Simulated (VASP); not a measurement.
Er: vibrations by perturbation theory with PBE

The system is Er.

```
Er
1.0
     3.56000    0.00000    0.00000
    -1.78000    3.08305    0.00000
     0.00000    0.00000    5.59000
Er
2
Cartesian
  0.0000 2.0554 1.3975
  1.7800 1.0277 4.1925
```

```
Program                : VASP 6.6.1
Task                   : vibrations by perturbation theory
Functional             : PBE
Potentials or basis    : VASP PAW PBE potentials, release 64 (Er)
Cutoff                 : 600 eV
k mesh                 : 6 × 6 × 4
Occupations            : fermi-dirac, width 0.1 eV
Spin                   : no spin polarisation
Dipole correction      : no
Further INCAR settings : ALGO = Normal; EDIFF = 1e-08; IBRION = 8; NSW = 1
```

```yaml
Highest_phonon_frequency_at_Γ: 213 cm⁻¹
```

Phonon frequencies in cm⁻¹ (negative: imaginary):
| q point | frequencies |
| --- | --- |
| (0.000, 0.000, 0.000) | 0 0 0 134 213 213 |

It took 9.7 min on 1 thread of Intel Xeon 8481C, with other jobs on the host, peak memory 0.4 GiB.

Caveat: the cell stands under pressure or tension, which shifts response properties; spin-orbit coupling is left out, which moves the levels of the heavy elements; semilocal functionals describe open f shells poorly, which spoils levels, moments and volumes. Spin polarisation is off, so any magnetic state and its effect on volume and gap are missing.
